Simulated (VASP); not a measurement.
# GaBiSe4 (P2/m) in VASP: further runs

The runs below take GaBiSe4 through single point, with PBE.

All numbers are computed with VASP 6.6.1; they aren't measurements. Logs are shortened: lines on timing, memory, paths and dates and some standing lists are left out, and cuts for length are marked.

## (1) The cell of the first run

The structure is monoclinic, space group P2/m (No. 10). The conventional cell has a = 5.974 Å, b = 4.130 Å, c = 6.410 Å, α = 90.00°, β = 90.11°, γ = 90.00°. Ga (site symmetry 2/m) has 6 Se at 2.67 Å within 3.5 Å. Within 3.9 Å of Bi (site symmetry 2/m) lie 8 Se at 2.93 to 3.88 Å. Within 3.4 Å of Se (site symmetry m) lie 1 Se at 2.58 Å and 1 Ga at 2.67 Å and 2 Bi at 2.93 Å. Within 3.7 Å of Se (site symmetry m) lie 2 Ga at 2.67 Å and 4 Se at 2.84 to 3.61 Å and 1 Bi at 3.08 Å.

The cell was generated, and may not be a known phase.

## (2) Single point, PBE

File INCAR:

```
SYSTEM = GaBiSe4
PREC = Accurate ; ENCUT = 500
EDIFF = 1E-6 ; ISMEAR = 0
SIGMA = 0.15 ; LREAL = .FALSE.
LASPH = .TRUE. ; NELM = 120
ALGO = Normal ; ISIF = 2
LWAVE = .FALSE. ; LCHARG = .FALSE.
GGA = PE ; NBANDS = 35
GGA_COMPAT = .FALSE.
```

File KPOINTS:

```
Automatic mesh
0
G
  2 3 2
  0 0 0
```

File POSCAR:

```
GaBiSe4
1.0
    5.9737882865      0.0000000000     -0.0013985054
    0.0000000000      4.1303266381      0.0000000000
   -0.0105972978      0.0000000000      6.4095861948
Ga Bi Se
1 1 4
Direct
    0.5000000000      0.5000000000      0.5000000000
    0.0000000000      0.0000000000      0.0000000000
    0.6760046437      0.5000000000      0.8835362707
    0.3239953563      0.5000000000      0.1164637293
    0.2262692618      0.0000000000      0.5685069524
    0.7737307382      0.0000000000      0.4314930476
```

Potentials or basis: VASP PAW PBE potentials, release 64 (Ga_d, Bi_d, Se).

Launch:

```
$ cat potpaw_PBE.64/Ga_d/POTCAR potpaw_PBE.64/Bi_d/POTCAR potpaw_PBE.64/Se/POTCAR > POTCAR
$ mpirun -np 1 vasp_std > vasp.out
```

OUTCAR:

```text
SYSTEM = GaBiSe4
   PREC = Accurate
   ENCUT = 500
   EDIFF = 1E-6
   ISMEAR = 0
   LREAL = .FALSE.
   LASPH = .TRUE.
   NELM = 120
   ISIF = 2
   GGA = PE

 ion  position               nearest neighbor table
   1  0.500  0.500  0.500-   5 2.67   6 2.67   5 2.67   6 2.67   3 2.67   4 2.67
   2  0.000  0.000  0.000-   3 2.93   4 2.93   3 2.93   4 2.93   5 3.08   6 3.08
   3  0.676  0.500  0.884-   4 2.58   1 2.67   2 2.93   2 2.93
   4  0.324  0.500  0.116-   3 2.58   1 2.67   2 2.93   2 2.93
   5  0.226  0.000  0.569-   1 2.67   1 2.67   2 3.08
   6  0.774  0.000  0.431-   1 2.67   1 2.67   2 3.08

  LATTYP: Found a simple monoclinic cell.
 ALAT       =     5.9737884502
 B/A-ratio  =     0.6914082533
 C/A-ratio  =     1.0729531199
 COS(beta)  =    -0.0018874556

  Lattice vectors:

 A1 = (   5.9737882865,   0.0000000000,  -0.0013985054)
 A2 = (   0.0000000000,   4.1303266381,   0.0000000000)
 A3 = (  -0.0105972978,   0.0000000000,   6.4095861948)

Analysis of symmetry for initial positions (statically):
=====================================================================
 Subroutine PRICEL returns:
 Original cell was already a primitive cell.

 Routine SETGRP: Setting up the symmetry group for a
 simple monoclinic supercell.

 Subroutine GETGRP returns: Found  4 space group operations
 (whereof  4 operations were pure point group operations)
 out of a pool of  4 trial point group operations.

The static configuration has the point symmetry C_2h.

Analysis of symmetry for dynamics (positions and initial velocities):
=====================================================================
 Subroutine PRICEL returns:
 Original cell was already a primitive cell.

 Routine SETGRP: Setting up the symmetry group for a
 simple monoclinic supercell.

 Subroutine GETGRP returns: Found  4 space group operations
 (whereof  4 operations were pure point group operations)
 out of a pool of  4 trial point group operations.

The dynamic configuration has the point symmetry C_2h.

 Subroutine INISYM returns: Found  4 space group operations
 (whereof  4 operations are pure point group operations),
 and found     1 'primitive' translations

----------------------------------------------------------------------------------------

                                     Primitive cell

  volume of cell :     158.1481

  direct lattice vectors                    reciprocal lattice vectors
     5.973788286  0.000000000 -0.001398505     0.167398029  0.000000000  0.000276768
     0.000000000  4.130326638  0.000000000     0.000000000  0.242111602  0.000000000
    -0.010597298  0.000000000  6.409586195     0.000036525  0.000000000  0.156016372

  length of vectors
     5.973788450  4.130326638  6.409594955     0.167398258  0.242111602  0.156016377

  position of ions in fractional coordinates (direct lattice)
     0.500000000  0.500000000  0.500000000
     0.000000000  0.000000000  0.000000000
     0.676004644  0.500000000  0.883536271
     0.323995356  0.500000000  0.116463729
     0.226269262  0.000000000  0.568506952
     0.773730738  0.000000000  0.431493048

  ion indices of the primitive-cell ions
   primitive index   ion index
                 1           1
                 2           2
                 3           3
                 4           4
                 5           5
                 6           6

----------------------------------------------------------------------------------------

 KPOINTS: Automatic mesh

Automatic generation of k-mesh.
 Grid dimensions read from file:
 generate k-points for:    2    3    2

 Generating k-lattice:

  Cartesian coordinates                     Fractional coordinates (reciprocal lattice)
     0.083699015  0.000000000  0.000138384     0.500000000  0.000000000 -0.000000000
     0.000000000  0.080703867  0.000000000     0.000000000  0.333333333  0.000000000
     0.000018262  0.000000000  0.078008186     0.000000000  0.000000000  0.500000000

  Length of vectors
     0.083699129  0.080703867  0.078008188

  Shift w.r.t. Gamma in fractional coordinates (k-lattice)
     0.000000000  0.000000000  0.000000000

 Subroutine IBZKPT returns following result:
 ===========================================

 Found      8 irreducible k-points:

 Following reciprocal coordinates:
            Coordinates               Weight
  0.000000  0.000000  0.000000      1.000000
  0.500000  0.000000  0.000000      1.000000
  0.000000  0.333333  0.000000      2.000000
  0.500000  0.333333  0.000000      2.000000
 -0.000000  0.000000  0.500000      1.000000
  0.500000  0.000000  0.500000      1.000000
 -0.000000  0.333333  0.500000      2.000000
  0.500000  0.333333  0.500000      2.000000
   k-points           NKPTS =      8   k-points in BZ     NKDIM =      8   number of bands    NBANDS=     35
   number of dos      NEDOS =    301   number of ions     NIONS =      6
   total plane-waves  NPLWV =  69120
   dimension x,y,z NGX =    48 NGY =   30 NGZ =   48
   dimension x,y,z NGXF=    96 NGYF=   60 NGZF=   96
   ions per type =               1   1   4
   NGX,Y,Z   is equivalent  to a cutoff of  13.36, 12.08, 12.45 a.u.
   NGXF,Y,Z  is equivalent  to a cutoff of  26.72, 24.15, 24.90 a.u.
 SYSTEM =  GaBiSe4
   PREC   = accura    normal or accurate (medium, high low for compatibility)
   ISTART =      0    job   : 0-new  1-cont  2-samecut
   ICHARG =      2    charge: 1-file 2-atom 10-const
   ISPIN  =      1    spin polarized calculation?
   LNONCOLLINEAR =      F non collinear calculations
   LSORBIT =      F    spin-orbit coupling
   LASPH  =      T    aspherical Exc in radial PAW
   ENCUT  =  500.0 eV  36.75 Ry    6.06 a.u.  10.89  7.53 11.69*2*pi/ulx,y,z
   NELM   =    120;   NELMIN=  2; NELMDL= -5     # of ELM steps
   EDIFF  = 0.1E-05   stopping-criterion for ELM
   LREAL  =      F    real-space projection
[... 7 lines left out ...]
   TEBEG  =    0.0;   TEEND  =   0.0 temperature during run
   PSTRESS=    0.0 pullay stress
   NELECT =      52.0000    total number of electrons
   NUPDOWN=      -1.0000    fix difference up-down
   EMIN   =  10.00;   EMAX   =-10.00  energy-range for DOS
   EFERMI =   0.00;   METHOD = LEGACY
   ISMEAR =     0;   SIGMA  =   0.15  broadening in eV -4-tet -1-fermi 0-gaus
   EFERMI_NEDOS =   21; number of points for ismear=-14 and -15
   IALGO  =     38    algorithm
   IMIX   =      4    mixing-type and parameters
     AMIX     =   0.40;   BMIX     =  1.00
     AMIX_MAG =   1.60;   BMIX_MAG =  1.00
  volume/ion in A,a.u.               =      26.36       177.87
  Fermi-wavevector in a.u.,A,eV,Ry     =   1.129938  2.135273 17.371371  1.276760
  Thomas-Fermi vector in A             =   2.266633
   LORBIT       =      0    0 simple, 1 ext, 2 COOP (PROOUT), +10 PAW based schemes
   GGA     = PE    functional components
   LHFCALC =     F    Hartree Fock is set to
   AEXX    =    0.0000 exact exchange contribution
   IVDW    =     0    specifies the selected vdW correction
   LEPSILON=     F    determine dielectric tensor
   LRPA    =     F    only Hartree local field effects (RPA)
 non-spin polarized calculation
 Gauss-broadening in eV      SIGMA  =   0.15
  energy-cutoff  :      500.00
  volume of cell :      158.15
 maximum number of plane-waves:      4040
 NGX is ok and might be reduce to    48

 number of electron      52.0000003 magnetization

 Free energy of the ion-electron system (eV)
  ---------------------------------------------------
  ext. energy  EPLUGINS =         0.00000000
  ---------------------------------------------------
  free energy    TOTEN  =       -21.85258112 eV

  energy without entropy =      -21.81633261  energy(sigma->0) =      -21.83445687

 E-fermi :   4.3454     XC(G=0):  -9.4062

 val. band max:        4.3205770414   @ k =   0.0000   0.3333   0.0000
 cond. band min:       4.4155559628   @ k =   0.0000   0.0000   0.0000
 fundamental gap:      0.0949789214
 Fermi energy:         4.3453915810

 k-point     1 :       0.0000    0.0000    0.0000
  band No.  band energies     occupation
      1     -19.1292      2.00000
      2     -19.1255      2.00000
      3     -19.1198      2.00000
      4     -19.1145      2.00000
      5     -19.0951      2.00000
      6     -11.0219      2.00000
[... 27 lines left out ...]
     34       9.3402      0.00000
     35      10.3186      0.00000

 k-point     2 :       0.5000    0.0000    0.0000
  band No.  band energies     occupation
      1     -19.1291      2.00000
      2     -19.1256      2.00000
      3     -19.1196      2.00000
      4     -19.1145      2.00000
      5     -19.0951      2.00000
      6     -11.0111      2.00000
[... 27 lines left out ...]
     34       9.5346      0.00000
     35      10.1069      0.00000

 k-point     3 :       0.0000    0.3333    0.0000
  band No.  band energies     occupation
      1     -19.1404      2.00000
      2     -19.1224      2.00000
      3     -19.1143      2.00000
      4     -19.1019      2.00000
      5     -19.1004      2.00000
      6     -10.9938      2.00000
[... 27 lines left out ...]
     34      10.4426      0.00000
     35      10.9264      0.00000

 k-point     4 :       0.5000    0.3333    0.0000
  band No.  band energies     occupation
      1     -19.1410      2.00000
      2     -19.1222      2.00000
      3     -19.1144      2.00000
      4     -19.1019      2.00000
      5     -19.1004      2.00000
      6     -10.9898      2.00000
[... 27 lines left out ...]
     34       9.7559      0.00000
     35      10.9728      0.00000

 k-point     5 :      -0.0000    0.0000    0.5000
  band No.  band energies     occupation
      1     -19.1292      2.00000
      2     -19.1255      2.00000
      3     -19.1196      2.00000
      4     -19.1145      2.00000
      5     -19.0951      2.00000
      6     -10.9968      2.00000
[... 27 lines left out ...]
     34       8.7025      0.00000
     35       9.4767      0.00000

 k-point     6 :       0.5000    0.0000    0.5000
  band No.  band energies     occupation
      1     -19.1291      2.00000
      2     -19.1256      2.00000
      3     -19.1194      2.00000
      4     -19.1145      2.00000
      5     -19.0951      2.00000
      6     -10.9930      2.00000
[... 27 lines left out ...]
     34       9.8551      0.00000
     35      10.1430      0.00000

 k-point     7 :      -0.0000    0.3333    0.5000
  band No.  band energies     occupation
      1     -19.1404      2.00000
      2     -19.1222      2.00000
      3     -19.1144      2.00000
      4     -19.1016      2.00000
      5     -19.1004      2.00000
      6     -10.9691      2.00000
[... 27 lines left out ...]
     34       9.8906      0.00000
     35      10.2908      0.00000

 k-point     8 :       0.5000    0.3333    0.5000
  band No.  band energies     occupation
      1     -19.1410      2.00000
      2     -19.1220      2.00000
      3     -19.1145      2.00000
      4     -19.1016      2.00000
      5     -19.1004      2.00000
      6     -10.9879      2.00000
[... 27 lines left out ...]
     34       9.9674      0.00000
     35      10.4253      0.00000

------------------------ aborting loop because EDIFF is reached ----------------------------------------

  FORCE on cell =-STRESS in cart. coord.  units (eV):
  Direction    XX          YY          ZZ          XY          YZ          ZX
  --------------------------------------------------------------------------------------
  -------------------------------------------------------------------------------------
  Total        0.3717546     -0.2182298     -0.0704790      0.0000000      0.0000000      0.2383027
  in kB        3.7661954     -2.2108563     -0.7140136      0.0000000      0.0000000      2.4142129
  external PRESSURE =       0.2804418 kB  Pullay stress =       0.0000000 kB

 VOLUME and BASIS-vectors are now :
 -----------------------------------------------------------------------------
  energy-cutoff  :      500.00
  volume of cell :      158.15
      direct lattice vectors                 reciprocal lattice vectors
     5.973788286  0.000000000 -0.001398505     0.167398029  0.000000000  0.000276768
     0.000000000  4.130326638  0.000000000     0.000000000  0.242111602  0.000000000
    -0.010597298  0.000000000  6.409586195     0.000036525  0.000000000  0.156016372

 POSITION                                       TOTAL-FORCE (eV/Angst)
 -----------------------------------------------------------------------------------
      2.98160      2.06516      3.20409         0.000000     -0.000000     -0.000000
      0.00000      0.00000      0.00000         0.000000     -0.000000     -0.000000
      4.02895      2.06516      5.66216         0.026617      0.000000     -0.050395
      1.93425      2.06516      0.74603        -0.026617     -0.000000      0.050395
      1.34566      0.00000      3.64358        -0.005860     -0.000000     -0.010246
      4.61753      0.00000      2.76461         0.005860     -0.000000      0.010246
 -----------------------------------------------------------------------------------
    total drift:                                0.000000     -0.000000     -0.000000

  FREE ENERGIE OF THE ION-ELECTRON SYSTEM (eV)
  ---------------------------------------------------
  free  energy   TOTEN  =       -21.8525811161 eV

  energy  without entropy=      -21.8163326144  energy(sigma->0) =      -21.83445687
```

Run time: 58 s. Hardware: 1 thread of Intel Xeon (Emerald Rapids), shared host; peak memory 0.26 GiB.

What came out:

```yaml
Free_energy: -21.8526 eV
Pressure: 0.0 GPa
Largest_force: 0.057 eV/Å
Band_gap_on_the_k_mesh: zero (bands 26 and 27 overlap by 0.17 eV)
```

Forces on the atoms (eV/Å):
```
Ga   0.000  0.000  0.000
Bi   0.000  0.000  0.000
Se   0.027  0.000 -0.050
Se  -0.027  0.000  0.050
Se  -0.006  0.000 -0.010
Se   0.006  0.000  0.010
```

Stress tensor (GPa, compression positive):
```
 0.38  0.00  0.24
 0.00 -0.22  0.00
 0.24  0.00 -0.07
```

Levels at points of the mesh, in eV from the Fermi level:
```
           k point  band 23  band 24  band 25  band 26  band 27  band 28  band 29  band 30
(0.00, 0.00, 0.00)    -1.36    -1.12    -0.85     0.07     0.44     0.46     1.43     1.67
(0.50, 0.00, 0.00)    -1.72    -1.68    -1.54    -1.35     0.56     0.96     1.35     2.33
(0.00, 0.00, 0.50)    -1.21    -1.10    -0.98    -0.95     0.15     0.50     1.87     1.96
(0.50, 0.00, 0.50)    -2.39    -2.15    -1.87    -1.29     0.44     0.99     1.15     2.25
```

Caveat: the k points lie up to 0.53 Å⁻¹ apart; spin-orbit coupling is left out, which moves the levels of the heavy elements.

(Continued in part 2 of 2.)

The gap in the log of VASP goes by the Fermi energy; the results here count the filled bands.